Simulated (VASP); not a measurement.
# CdF2 (R-3m) in VASP: single point with PBE

Aim: the single point of CdF2 with PBE.

All numbers are computed with VASP 6.6.1; they aren't measurements. Logs are shortened: lines on timing, memory, paths and dates and some standing lists are left out, and cuts for length are marked.

### 1 The cell of the first run

It takes space group R-3m (No. 166, trigonal). Conventional cell: a = 3.864 Å, b = 3.864 Å, c = 9.537 Å, α = 90.00°, β = 90.00°, γ = 120.00°. Within 3.1 Å of Cd (site symmetry -3m) lie 8 F at 2.37 to 2.38 Å. Within 3.1 Å of F (site symmetry 3m) lie 4 Cd at 2.37 to 2.38 Å and 6 F at 2.74 Å.

### 2 Single point, PBE

INCAR reads:

```
SYSTEM = CdF2
PREC     = Accurate       ! precision mode
ENCUT    = 520            ! plane-wave cutoff, eV
EDIFF    = 1E-7           ! SCF threshold, eV
ISMEAR   = 0              ! smearing method
SIGMA    = 0.1            ! smearing width, eV
LREAL    = .FALSE.        ! projectors in reciprocal space
LASPH    = .TRUE.         ! aspherical terms in the spheres
NELM     = 100            ! most SCF steps
ALGO     = Normal         ! electronic algorithm
ISIF     = 2              ! what is computed and relaxed
LWAVE    = .FALSE.        ! write WAVECAR
LCHARG   = .TRUE.         ! write CHGCAR
GGA      = PE             ! functional
LELF     = .TRUE.         ! ELF
LVHAR    = .TRUE.       
NBANDS   = 20             ! bands
```

KPOINTS reads:

```
regular mesh
0
G
  6 6 6
  0 0 0
```

POSCAR reads:

```
CdF2
1.0
    1.9322126512      1.1155634943      3.1788588946
   -1.9322126512      1.1155634943      3.1788588946
    0.0000000000     -2.2311269886      3.1788588946
Cd F
1 2
Direct
    0.0000000000      0.0000000000      0.0000000000
    0.2497965128      0.2497965128      0.2497965128
    0.7502034872      0.7502034872      0.7502034872
```

Potentials or basis: VASP PAW PBE potentials, release 64 (Cd, F).

Run with:

```
$ cat potpaw_PBE.64/Cd/POTCAR potpaw_PBE.64/F/POTCAR > POTCAR
$ mpirun -np 1 vasp_std > vasp.out
```

OUTCAR:

```text
SYSTEM = CdF2
   PREC = Accurate
   ENCUT = 520
   EDIFF = 1E-7
   ISMEAR = 0
   LREAL = .FALSE.
   LASPH = .TRUE.
   NELM = 100
   ISIF = 2
   GGA = PE

 ion  position               nearest neighbor table
   1  0.000  0.000  0.000-   3 2.37   2 2.37   3 2.37   3 2.37   2 2.37   2 2.37   3 2.38   2 2.38

   2  0.250  0.250  0.250-   1 2.37   1 2.37   1 2.37   1 2.38
   3  0.750  0.750  0.750-   1 2.37   1 2.37   1 2.37   1 2.38

  LATTYP: Found a trigonal (rhomboedric) cell.
 ALAT       =     3.8836930248
 COS(alpha) =     0.5049488791

  Lattice vectors:

 A1 = (   1.9322126512,   1.1155634943,   3.1788588946)
 A2 = (  -1.9322126512,   1.1155634943,   3.1788588946)
 A3 = (   0.0000000000,  -2.2311269886,   3.1788588946)

Analysis of symmetry for initial positions (statically):
=====================================================================
 Subroutine PRICEL returns:
 Original cell was already a primitive cell.

 Routine SETGRP: Setting up the symmetry group for a
 trigonal (rhombohedral) supercell.

 Subroutine GETGRP returns: Found 12 space group operations
 (whereof 12 operations were pure point group operations)
 out of a pool of 12 trial point group operations.

The static configuration has the point symmetry D_3d.

Analysis of symmetry for dynamics (positions and initial velocities):
=====================================================================
 Subroutine PRICEL returns:
 Original cell was already a primitive cell.

 Routine SETGRP: Setting up the symmetry group for a
 trigonal (rhombohedral) supercell.

 Subroutine GETGRP returns: Found 12 space group operations
 (whereof 12 operations were pure point group operations)
 out of a pool of 12 trial point group operations.

The dynamic configuration has the point symmetry D_3d.

 Subroutine INISYM returns: Found 12 space group operations
 (whereof 12 operations are pure point group operations),
 and found     1 'primitive' translations

----------------------------------------------------------------------------------------

                                     Primitive cell

  volume of cell :      41.1123

  direct lattice vectors                    reciprocal lattice vectors
     1.932212651  1.115563494  3.178858895     0.258770689  0.149401327  0.104859431
    -1.932212651  1.115563494  3.178858895    -0.258770689  0.149401327  0.104859431
     0.000000000 -2.231126989  3.178858895     0.000000000 -0.298802654  0.104859431

  length of vectors
     3.883693025  3.883693025  3.883693025     0.316667849  0.316667849  0.316667849

  position of ions in fractional coordinates (direct lattice)
     0.000000000  0.000000000  0.000000000
     0.249796513  0.249796513  0.249796513
     0.750203487  0.750203487  0.750203487

  ion indices of the primitive-cell ions
   primitive index   ion index
                 1           1
                 2           2
                 3           3

----------------------------------------------------------------------------------------

 KPOINTS: regular mesh

Automatic generation of k-mesh.
 Grid dimensions read from file:
 generate k-points for:    6    6    6

 Generating k-lattice:

  Cartesian coordinates                     Fractional coordinates (reciprocal lattice)
     0.043128448  0.024900221  0.017476572     0.166666667  0.000000000 -0.000000000
    -0.043128448  0.024900221  0.017476572     0.000000000  0.166666667 -0.000000000
     0.000000000 -0.049800442  0.017476572    -0.000000000 -0.000000000  0.166666667

  Length of vectors
     0.052777975  0.052777975  0.052777975

  Shift w.r.t. Gamma in fractional coordinates (k-lattice)
     0.000000000  0.000000000  0.000000000

 Subroutine IBZKPT returns following result:
 ===========================================

 Found     32 irreducible k-points:

 Following reciprocal coordinates:
            Coordinates               Weight
  0.000000  0.000000  0.000000      1.000000
  0.166667 -0.000000 -0.000000      6.000000
  0.333333  0.000000  0.000000      6.000000
  0.500000  0.000000 -0.000000      3.000000
  0.166667  0.166667 -0.000000      6.000000
  0.333333  0.166667 -0.000000     12.000000
[... 16 lines left out ...]
  0.500000  0.500000  0.166667      6.000000
 -0.333333  0.500000  0.166667     12.000000
 [... further k-points ...]
   k-points           NKPTS =     32   k-points in BZ     NKDIM =     32   number of bands    NBANDS=     20
   number of dos      NEDOS =    301   number of ions     NIONS =      3
   total plane-waves  NPLWV =  27000
   dimension x,y,z NGX =    30 NGY =   30 NGZ =   30
   dimension x,y,z NGXF=    60 NGYF=   60 NGZF=   60
   ions per type =               1   2
   NGX,Y,Z   is equivalent  to a cutoff of  12.84, 12.84, 12.84 a.u.
   NGXF,Y,Z  is equivalent  to a cutoff of  25.68, 25.68, 25.68 a.u.
 SYSTEM =  CdF2
   PREC   = accura    normal or accurate (medium, high low for compatibility)
   ISTART =      0    job   : 0-new  1-cont  2-samecut
   ICHARG =      2    charge: 1-file 2-atom 10-const
   ISPIN  =      1    spin polarized calculation?
   LNONCOLLINEAR =      F non collinear calculations
   LSORBIT =      F    spin-orbit coupling
   LASPH  =      T    aspherical Exc in radial PAW
   ENCUT  =  520.0 eV  38.22 Ry    6.18 a.u.   7.22  7.22  7.22*2*pi/ulx,y,z
   NELM   =    100;   NELMIN=  2; NELMDL= -5     # of ELM steps
   EDIFF  = 0.1E-06   stopping-criterion for ELM
   LREAL  =      F    real-space projection
   EDIFFG = 0.1E-05   stopping-criterion for IOM
   NSW    =      0    number of steps for IOM
   IBRION =     -1    ionic relax: 0-MD 1-quasi-New 2-CG
   NFREE  =      0    steps in history (QN), initial steepest desc. (CG)
   ISIF   =      2    stress and relaxation
   ISYM   =      2    0-nonsym 1-usesym 2-fastsym
   POTIM  = 0.5000    time-step for ionic-motion
   TEBEG  =    0.0;   TEEND  =   0.0 temperature during run
   PSTRESS=    0.0 pullay stress
   NELECT =      26.0000    total number of electrons
   NUPDOWN=      -1.0000    fix difference up-down
   EMIN   =  10.00;   EMAX   =-10.00  energy-range for DOS
   EFERMI =   0.00;   METHOD = LEGACY
   ISMEAR =     0;   SIGMA  =   0.10  broadening in eV -4-tet -1-fermi 0-gaus
   EFERMI_NEDOS =   21; number of points for ismear=-14 and -15
   IALGO  =     38    algorithm
   IMIX   =      4    mixing-type and parameters
     AMIX     =   0.40;   BMIX     =  1.00
     AMIX_MAG =   1.60;   BMIX_MAG =  1.00
  volume/ion in A,a.u.               =      13.70        92.48
  Fermi-wavevector in a.u.,A,eV,Ry     =   1.405213  2.655467 26.866370  1.974623
  Thomas-Fermi vector in A             =   2.527696
   LORBIT       =      0    0 simple, 1 ext, 2 COOP (PROOUT), +10 PAW based schemes
   GGA     = PE    functional components
   LHFCALC =     F    Hartree Fock is set to
   AEXX    =    0.0000 exact exchange contribution
   IVDW    =     0    specifies the selected vdW correction
   LEPSILON=     F    determine dielectric tensor
   LRPA    =     F    only Hartree local field effects (RPA)
 non-spin polarized calculation
 Gauss-broadening in eV      SIGMA  =   0.10
  energy-cutoff  :      520.00
  volume of cell :       41.11
 maximum number of plane-waves:      1121
 NGX is ok and might be reduce to    30

 number of electron      25.9999994 magnetization

 Free energy of the ion-electron system (eV)
  ---------------------------------------------------
  ext. energy  EPLUGINS =         0.00000000
  ---------------------------------------------------
  free energy    TOTEN  =       -10.90469240 eV

  energy without entropy =      -10.90469240  energy(sigma->0) =      -10.90469240

 E-fermi :  -1.2126     XC(G=0): -10.1424

 val. band max:       -1.6919473575   @ k =  -0.3333   0.5000   0.1667
 cond. band min:       1.2172115688   @ k =   0.0000   0.0000   0.0000
 fundamental gap:      2.9091589263
 Fermi energy:        -1.2126326028

 k-point     1 :       0.0000    0.0000    0.0000
  band No.  band energies     occupation
      1     -22.2139      2.00000
      2     -21.2421      2.00000
      3      -7.1598      2.00000
      4      -7.1598      2.00000
      5      -7.1539      2.00000
      6      -6.1571      2.00000
[... 12 lines left out ...]
     19      17.8605      0.00000
     20      17.8605      0.00000

 k-point     2 :       0.1667   -0.0000   -0.0000
  band No.  band energies     occupation
      1     -22.1383      2.00000
      2     -21.3093      2.00000
      3      -7.0721      2.00000
      4      -7.0669      2.00000
      5      -6.9069      2.00000
      6      -6.1780      2.00000
[... 12 lines left out ...]
     19      17.1922      0.00000
     20      17.2318      0.00000

 k-point     3 :       0.3333    0.0000    0.0000
  band No.  band energies     occupation
      1     -21.9455      2.00000
      2     -21.4802      2.00000
      3      -6.9205      2.00000
      4      -6.9153      2.00000
      5      -6.3125      2.00000
      6      -6.1579      2.00000
[... 12 lines left out ...]
     19      16.4719      0.00000
     20      17.1504      0.00000

 k-point     4 :       0.5000    0.0000   -0.0000
  band No.  band energies     occupation
      1     -21.7376      2.00000
      2     -21.6756      2.00000
      3      -6.8697      2.00000
      4      -6.8646      2.00000
      5      -6.0964      2.00000
      6      -6.0927      2.00000
[... 12 lines left out ...]
     19      16.2031      0.00000
     20      16.6459      0.00000

 k-point     5 :       0.1667    0.1667   -0.0000
  band No.  band energies     occupation
      1     -22.1167      2.00000
      2     -21.3265      2.00000
      3      -7.0223      2.00000
      4      -7.0170      2.00000
      5      -6.8533      2.00000
      6      -6.2719      2.00000
[... 12 lines left out ...]
     19      18.1393      0.00000
     20      18.3464      0.00000

 k-point     6 :       0.3333    0.1667   -0.0000
  band No.  band energies     occupation
      1     -21.9742      2.00000
      2     -21.4475      2.00000
      3      -6.8588      2.00000
      4      -6.8525      2.00000
      5      -6.4187      2.00000
      6      -6.3524      2.00000
[... 12 lines left out ...]
     19      17.7576      0.00000
     20      19.3193      0.00000

 k-point     7 :       0.5000    0.1667    0.0000
  band No.  band energies     occupation
      1     -21.7766      2.00000
      2     -21.6264      2.00000
      3      -6.7917      2.00000
      4      -6.7539      2.00000
      5      -6.2167      2.00000
      6      -6.1028      2.00000
[... 12 lines left out ...]
     19      16.9405      0.00000
     20      19.2685      0.00000
[... 277 lines left out ...]
 k-point    20 :       0.5000    0.3333    0.1667
  band No.  band energies     occupation
      1     -21.8442      2.00000
      2     -21.5552      2.00000
      3      -6.7394      2.00000
      4      -6.6427      2.00000
      5      -6.4146      2.00000
      6      -6.1500      2.00000
[... 12 lines left out ...]
     19      17.3365      0.00000
     20      19.2485      0.00000

 k-point    21 :      -0.3333    0.3333    0.1667
  band No.  band energies     occupation
      1     -21.7017      2.00000
      2     -21.6845      2.00000
      3      -6.6873      2.00000
      4      -6.5523      2.00000
      5      -6.2442      2.00000
      6      -6.1990      2.00000
[... 12 lines left out ...]
     19      16.9285      0.00000
     20      19.7188      0.00000

 k-point    22 :      -0.1667    0.3333    0.1667
  band No.  band energies     occupation
      1     -21.8428      2.00000
      2     -21.5557      2.00000
      3      -6.7374      2.00000
      4      -6.6329      2.00000
      5      -6.4176      2.00000
      6      -6.1495      2.00000
[... 12 lines left out ...]
     19      17.2795      0.00000
     20      19.2280      0.00000

 k-point    23 :       0.5000    0.5000    0.1667
  band No.  band energies     occupation
      1     -21.8025      2.00000
      2     -21.5808      2.00000
      3      -6.7727      2.00000
      4      -6.5017      2.00000
      5      -6.3767      2.00000
      6      -6.1017      2.00000
[... 12 lines left out ...]
     19      18.2616      0.00000
     20      18.9110      0.00000

 k-point    24 :      -0.3333    0.5000    0.1667
  band No.  band energies     occupation
      1     -21.7477      2.00000
      2     -21.6283      2.00000
      3      -6.7315      2.00000
      4      -6.3507      2.00000
      5      -6.2924      2.00000
      6      -6.2143      2.00000
[... 12 lines left out ...]
     19      18.1766      0.00000
     20      18.5612      0.00000

 [... further k-points ...]

------------------------ aborting loop because EDIFF is reached ----------------------------------------

  FORCE on cell =-STRESS in cart. coord.  units (eV):
  Direction    XX          YY          ZZ          XY          YZ          ZX
  --------------------------------------------------------------------------------------
  -------------------------------------------------------------------------------------
  Total        0.1962589      0.1962589      0.1262127      0.0000000     -0.0000000      0.0000000
  in kB        7.6483595      7.6483595      4.9186049      0.0000000     -0.0000000      0.0000000
  external PRESSURE =       6.7384413 kB  Pullay stress =       0.0000000 kB

 VOLUME and BASIS-vectors are now :
 -----------------------------------------------------------------------------
  energy-cutoff  :      520.00
  volume of cell :       41.11
      direct lattice vectors                 reciprocal lattice vectors
     1.932212651  1.115563494  3.178858895     0.258770689  0.149401327  0.104859431
    -1.932212651  1.115563494  3.178858895    -0.258770689  0.149401327  0.104859431
     0.000000000 -2.231126989  3.178858895     0.000000000 -0.298802654  0.104859431

 POSITION                                       TOTAL-FORCE (eV/Angst)
 -----------------------------------------------------------------------------------
      0.00000      0.00000      0.00000         0.000000     -0.000000      0.000000
      0.00000      0.00000      2.38220         0.000000      0.000000     -0.001074
      0.00000      0.00000      7.15437         0.000000     -0.000000      0.001074
 -----------------------------------------------------------------------------------
    total drift:                               -0.000000      0.000000     -0.000000

  FREE ENERGIE OF THE ION-ELECTRON SYSTEM (eV)
  ---------------------------------------------------
  free  energy   TOTEN  =       -10.9046923982 eV

  energy  without entropy=      -10.9046923982  energy(sigma->0) =      -10.90469240
```

Wall time 15 s (1 thread of Intel Xeon 6975P-C (Granite Rapids), shared host); peak memory 0.17 GiB.

Results:

```
Free energy            : -10.9047 eV
Pressure               : 0.7 GPa
Band gap on the k mesh : 2.91 eV (least direct gap 3.44 eV)
```
